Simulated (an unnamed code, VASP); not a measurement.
One calculation of Au, two programs

POSCAR

```
Au
1.0
    2.9163208009      0.0000000000      0.0000000000
    0.0000000000      4.1243004289      0.0000000000
    0.0000000000      0.0000000000     18.6472000000
Au
5
Direct
    0.0000000000      0.0000000000      0.3485766690
    0.5000000000      0.5000000000      0.4173805359
    0.0000000000      0.0000000000      0.5000000012
    0.5000000000      0.5000000000      0.5826194688
    0.0000000000      0.0000000000      0.6514233310
```

Contents of INCAR.step1:

```
ALGO = Normal
DIPOL = 0.5 0.5 0.500
EDIFF = 1E-5
ENCUT = 440
GGA = PE
GGA_COMPAT = False
IDIPOL = 3
ISMEAR = -1
LASPH = True
LCHARG = False
LDIPOL = True
LREAL = False
LWAVE = True
NBANDS = 36
NELM = 120
NELMDL = -8
PREC = Accurate
SIGMA = 0.1
```

INCAR.step2

```
ALGO = Normal
DIPOL = 0.5 0.5 0.500
EDIFF = 1E-6
ENCUT = 440
GGA_COMPAT = False
IDIPOL = 3
ISIF = 2
ISMEAR = -1
ISTART = 1
LASPH = True
LCHARG = False
LDIPOL = True
LMIXTAU = True
LREAL = False
LWAVE = False
METAGGA = R2SCAN
NBANDS = 36
NELM = 120
PREC = Accurate
SIGMA = 0.1
```

The input KPOINTS:

```
k-points
0
Gamma
  12 9 1
```

Input for the unnamed code:

```yaml
crystal:
  lattice:
    - [2.9163208009, 0.0, 0.0]
    - [0.0, 4.1243004289, 0.0]
    - [0.0, 0.0, 18.6472]
  atoms:
    - { symbol: Au, position: [0.0, 0.0, 0.348576669] }
    - { symbol: Au, position: [0.5, 0.5, 0.4173805359] }
    - { symbol: Au, position: [0.0, 0.0, 0.5000000012] }
    - { symbol: Au, position: [0.5, 0.5, 0.5826194688] }
    - { symbol: Au, position: [0.0, 0.0, 0.651423331] }
kpoints:
  mp_grid: { grid: [12, 9, 1] }
scf:
  occupations: { method: fermi_dirac, width: 0.1 }
hamiltonian:
  xc: r2scan
  pseudopotentials: { kind: paw }
output:
  forces: true
  stress: true
  eigenvalues: true
efield:
  axis: 3
  amplitude: 0
  dipole_correction: true
```

Alike in both runs: task single point; functional r2SCAN; k mesh 12 × 9 × 1; occupations fermi-dirac, width 0.1 eV; no spin polarisation.

|  | VASP | unnamed code |
| --- | --- | --- |
| version | VASP 6.6.1 | unnamed code |
| potentials or method | VASP PAW PBE potentials, release 64 (Au) | PAW with the unnamed code's default frozen-core files, scalar-relativistic |
| plane-wave cutoff (eV) | 440 | 500 |
| valence electrons in the cell | 55 | 95 |

```tsv
	VASP	unnamed code	unnamed code less VASP
rms of the force components (eV/Å)	0.008	0.000	-0.0083
```

VASP's potentials were made for PBE, not for r2SCAN. Atom by atom the forces differ by 0.008 eV/Å (rms over components). With one functional, cell and mesh, what is left measures potentials, basis and numerics. VASP's potentials hold 55 valence electrons a cell and the unnamed code's 95, so a difference there can come from the potentials and not from the codes.

Spin-orbit coupling is off throughout.

Cost of the runs:

- unnamed code: 20 s of wall time on 2 threads of an Intel Xeon 6975P-C (Granite Rapids), started by `dft run input.yaml --threads 2 --pin off --max-ram 4096MiB --backend cpu --events-out ev --progress --plain --runs-dir out`.

Each run was timed once on a shared host, so it is rough. A time includes anything else that the run computed. The unnamed code was a development build.
